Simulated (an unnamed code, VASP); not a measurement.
# Two plane-wave programs on BaTiO3

The input POSCAR:

```
BaTiO3
1.0
    2.8368974874      1.6378835280      2.3209936158
   -2.8368974874      1.6378835280      2.3209936158
    0.0000000000     -3.2757670560      2.3209936158
Ba Ti O
1 1 3
Direct
    0.9999656897      0.9999656897      0.9999656897
    0.5077048750      0.5077048750      0.5077048750
    0.4671383495      0.4671383495      0.7782427622
    0.4922539385      0.9865215584      0.4922539385
    0.9865215584      0.4922539385      0.4922539385
```

Contents of INCAR.step1:

```
SYSTEM = BaTiO3
  PREC = Accurate
  ENCUT = 520
  ISMEAR = 0
  SIGMA = 0.05
  LREAL = .FALSE.
  LASPH = .TRUE.
  NELM = 150
  LMAXMIX = 4
  LDAU = .TRUE.
  LDAUTYPE = 2
  LDAUL = -1 2 -1
  LDAUU = 0 4 0
  LDAUJ = 0 0 0
  NBANDS = 28
  GGA = PE
  ALGO = Normal
  EDIFF = 1E-4
  LWAVE = .TRUE.
  LCHARG = .FALSE.
```

Contents of INCAR.step2:

```
SYSTEM = BaTiO3
  PREC = Accurate
  ENCUT = 520
  EDIFF = 1E-6
  ISMEAR = 0
  SIGMA = 0.05
  LREAL = .FALSE.
  LASPH = .TRUE.
  NELM = 150
  ALGO = Normal
  ISIF = 2
  LWAVE = .FALSE.
  LCHARG = .FALSE.
  LMAXMIX = 4
  LDAU = .TRUE.
  LDAUTYPE = 2
  LDAUL = -1 2 -1
  LDAUU = 0 4 0
  LDAUJ = 0 0 0
  LDAUPRINT = 1
  METAGGA = R2SCAN
  LMIXTAU = .TRUE.
  NBANDS = 28
  ISTART = 1
```

File KPOINTS:

```
Automatic mesh
0
G
  6 6 6
  0 0 0
```

Input for the unnamed code:

```yaml
crystal:
  lattice:
    - [2.8368974874, 1.637883528, 2.3209936158]
    - [-2.8368974874, 1.637883528, 2.3209936158]
    - [0.0, -3.275767056, 2.3209936158]
  atoms:
    - { symbol: Ba, position: [0.9999656897, 0.9999656897, 0.9999656897] }
    - { symbol: Ti, position: [0.507704875, 0.507704875, 0.507704875] }
    - { symbol: O, position: [0.4671383495, 0.4671383495, 0.7782427622] }
    - { symbol: O, position: [0.4922539385, 0.9865215584, 0.4922539385] }
    - { symbol: O, position: [0.9865215584, 0.4922539385, 0.4922539385] }
basis:
  ecutwfc: 500
kpoints:
  mp_grid: { grid: [6, 6, 6] }
hamiltonian:
  xc: r2scan
  hubbard: { sites: [{ species: Ti, l: d, u_eff: 4.0 }] }
scf:
  occupations: { method: gaussian, width: 0.05 }
output:
  forces: true
  stress: true
  eigenvalues: true
```

Alike in both runs: task single point; functional r2SCAN; k mesh 6 × 6 × 6; occupations gaussian, width 0.05 eV; no spin polarisation; Hubbard terms Ti d U = 4.0 eV.

```csv
,VASP,unnamed code
version,VASP 6.6.1,unnamed code
potentials or method,"VASP PAW PBE potentials, release 64 (Ba_sv, Ti_sv, O)","scalar-relativistic, plane waves, PAW"
plane-wave cutoff (eV),520,500
valence electrons in the cell,40,40
```

VASP gave:

| Item | Value |
| --- | --- |
| gap on the k mesh at the Fermi level (eV) | 3.75 |
| least direct gap on the mesh (eV) | 4.31 |
| rms of the force components (eV/Å) | 39.998 |

Task: Which values does the unnamed code return?

Result: gap on the k mesh at the Fermi level (eV): 3.74; least direct gap on the mesh (eV): 4.29; rms of the force components (eV/Å): 35.705.

VASP's potentials were made for PBE, not for r2SCAN. The programs project onto different local orbitals, so the same U acts differently, and such runs can settle in different states. Atom by atom the forces differ by 4.295 eV/Å (rms over components).

Spin-orbit coupling is off throughout.

Time and hardware:

- unnamed code: 17 s of wall time on 2 threads of an Intel Xeon Platinum 8488C (Sapphire Rapids), started by `dft run input.yaml --threads 2 --pin off --max-ram 5120MiB --backend cpu --events-out ev --progress --plain --runs-dir out`.

Each run was timed once on a shared host, so it is rough. A run may also have computed things that aren't shown. The unnamed code was a development build. These times show the scale of the cost.
